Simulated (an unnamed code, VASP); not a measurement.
Cu6H: VASP beside the unnamed code

The input INCAR:

```
SYSTEM = Cu6H
ALGO = Normal
DIPOL = 0.5 0.5 0.291
EDIFF = 1E-6
ENCUT = 520
GGA = PE
IDIPOL = 3
ISIF = 2
ISMEAR = 0
LASPH = .True.
LCHARG = .True.
LDIPOL = .True.
LELF = .True.
LREAL = .False.
LVACPOTAV = .True.
LVHAR = .True.
LWAVE = .False.
NBANDS = 80
NELM = 80
PREC = Accurate
SIGMA = 0.1
```

The input KPOINTS:

```
k-points
0
Gamma
  5 5 1
  0 0 0
```

The input POSCAR:

```
Cu6H
1.0
    5.1332392722      0.0000000000      0.0000000000
    0.0000000000      5.1332392722      0.0000000000
    0.0000000000      0.0000000000     21.5289058579
Cu H
12 2
Direct
    0.2500000000      0.2500000000      0.1857967157
    0.2500000000      0.7500000000      0.1857967157
    0.7500000000      0.2500000000      0.1857967157
    0.7500000000      0.7500000000      0.1857967157
    0.0000000000      0.0000000000      0.2677566944
    0.0000000000      0.5000000000      0.2677566944
    0.5000000000      0.0000000000      0.2677566944
    0.5000000000      0.5000000000      0.2677566944
    0.2500000000      0.2500000000      0.3497114952
    0.2500000000      0.7500000000      0.3497114952
    0.7500000000      0.2500000000      0.3497114952
    0.7500000000      0.7500000000      0.3497114952
    0.1866871516      1.0000000000      0.4300685747
    0.3133128484      1.0000000000      0.4300685747
```

Input for the unnamed code:

```yaml
crystal:
  lattice:
    - [5.1332392722, 0.0, 0.0]
    - [0.0, 5.1332392722, 0.0]
    - [0.0, 0.0, 21.5289058579]
  atoms:
    - { symbol: Cu, position: [0.25, 0.25, 0.1857967157] }
    - { symbol: Cu, position: [0.25, 0.75, 0.1857967157] }
    - { symbol: Cu, position: [0.75, 0.25, 0.1857967157] }
    - { symbol: Cu, position: [0.75, 0.75, 0.1857967157] }
    - { symbol: Cu, position: [0.0, 0.0, 0.2677566944] }
    - { symbol: Cu, position: [0.0, 0.5, 0.2677566944] }
    - { symbol: Cu, position: [0.5, 0.0, 0.2677566944] }
    - { symbol: Cu, position: [0.5, 0.5, 0.2677566944] }
    - { symbol: Cu, position: [0.25, 0.25, 0.3497114952] }
    - { symbol: Cu, position: [0.25, 0.75, 0.3497114952] }
    - { symbol: Cu, position: [0.75, 0.25, 0.3497114952] }
    - { symbol: Cu, position: [0.75, 0.75, 0.3497114952] }
    - { symbol: H, position: [0.1866871516, 1.0, 0.4300685747] }
    - { symbol: H, position: [0.3133128484, 1.0, 0.4300685747] }
basis:
  ecutwfc: 420
kpoints:
  mp_grid: { grid: [5, 5, 1] }
hamiltonian:
  xc: pbe
scf:
  occupations: { method: gaussian, width: 0.1 }
output:
  forces: true
  eigenvalues: true
efield:
  axis: 3
  dipole_correction: true
  ramp_width: 0.04
```

Alike in both runs: task single point; functional PBE; k mesh 5 × 5 × 1; occupations gaussian, width 0.1 eV; no spin polarisation.

```csv
,VASP,unnamed code
version,VASP 6.6.1,unnamed code
potentials or method,"VASP PAW PBE potentials, release 64 (Cu, H)","scalar-relativistic, plane waves, PAW"
plane-wave cutoff (eV),520,420
valence electrons in the cell,134,230
```

|  | VASP | unnamed code | unnamed code less VASP |
| --- | --- | --- | --- |
| gap on the k mesh at the Fermi level (eV) | none | none | - |
| rms of the force components (eV/Å) | 1.245 | 1.239 | -0.0064 |
| work function, face that differs most (eV) | 4.47 | 4.50 | +0.027 |

Atom by atom the forces differ by 0.012 eV/Å (rms over components). A gap of «none» marks a metal or a gap that the smearing closes. VASP's potentials hold 134 valence electrons a cell and the unnamed code's 230, so a difference there can come from the potentials and not from the codes.

How long it took:

|  | VASP | unnamed code |
| --- | --- | --- |
| wall time | not given | 17 s |
| run on | 1 core | 4 threads |
| processor | Intel Xeon Platinum 8488C (Sapphire Rapids) | Arm Neoverse V2 |
| launch command | `mpirun -np 1 vasp_std > vasp.out` | `dft run input.yaml --threads 4 --pin off --max-ram 12288MiB --backend cpu --events-out ev --progress --plain --runs-dir out` |

Each run was timed once on a shared host, so it is rough. A time includes anything else that the run computed. The unnamed code was a development build.
